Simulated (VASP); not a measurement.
The system is Co2HgSe2.

```
Hg Se Co
1.0
     0.00000    3.74405    0.00000
     3.74405    0.00000    0.00000
     1.87203    1.87203   -6.56685
Hg Se Co
1 2 2
Direct
  0.00000 0.00000 0.00000
  0.35370 0.35370 0.29260
  0.64630 0.64630 0.70740
  0.75000 0.25000 0.50000
  0.25000 0.75000 0.50000
```

| Property | Result |
| --- | --- |
| Program | VASP 6.6.1 |
| Task | relaxation of cell and atoms |
| Functional | PBE |
| Potentials or basis | VASP PAW PBE potentials, release 64 (Hg, Se, Co) |
| Cutoff | 600 eV |
| k mesh | 5 × 5 × 5 |
| Occupations | fermi-dirac, width 0.0167 eV |
| Spin | no spin polarisation |

At the start: pressure 3.4 GPa; volume 18.41 Å³/atom.

**Question.** How do energy, volume and symmetry change on relaxing?

**Answer.** Over 17 steps the energy falls by 97.4 meV/atom and the volume is 22.87 Å³/atom (+24.2 %); space group I4/mmm (No. 139, to 0.1 Å) before and after.

The path:
```tsv
step	energy change (eV)	largest force (eV/Å)	pressure (GPa)	volume (Å³)
1	0.0000	0.1342	3.38	92.05
2	-0.0954	0.7520	-1.40	97.30
3	-0.0969	0.8650	-2.12	98.27
4	-0.1806	0.8066	-1.94	99.23
5	-0.3636	0.5289	-0.89	101.81
6	-0.3932	0.2442	3.83	105.59
7	-0.4436	0.0325	1.71	104.25
8	-0.4617	0.4722	-0.59	109.52
9	-0.4625	0.4002	-0.25	108.62
10	-0.4800	0.1970	-0.18	111.08
11	-0.4852	0.0158	-0.03	113.42
12	-0.4853	0.0074	-0.05	113.32
13	-0.4860	0.0266	0.03	113.52
14	-0.4863	0.0747	0.33	114.02
15	-0.4864	0.0613	0.24	113.87
16	-0.4868	0.0156	0.08	114.25
17	-0.4868	0.0060	0.06	114.33
```

Final structure:
```yaml
crystal:
  lattice:
    - [0.00000, 3.63632, 0.00000]
    - [3.63632, 0.00000, 0.00000]
    - [1.81816, 1.81816, -8.64609]
  atoms:
    - { symbol: Hg, position: [0.00000, 0.00000, 0.00000] }
    - { symbol: Se, position: [0.33266, 0.33266, 0.33469] }
    - { symbol: Se, position: [0.66734, 0.66734, 0.66531] }
    - { symbol: Co, position: [0.75000, 0.25000, 0.50000] }
    - { symbol: Co, position: [0.25000, 0.75000, 0.50000] }
```

Caveat: the volume moved by over 15 % at a fixed basis, so the end points are rough; the run has no spin polarisation.

Cost: the PBE cell relaxation behind this (5 atoms in its input) took 10 min of wall time on one MPI rank of Intel Xeon 6975P-C (Granite Rapids). Launch command: `mpirun -np 1 vasp_std > vasp.out`. The host was shared with other jobs.
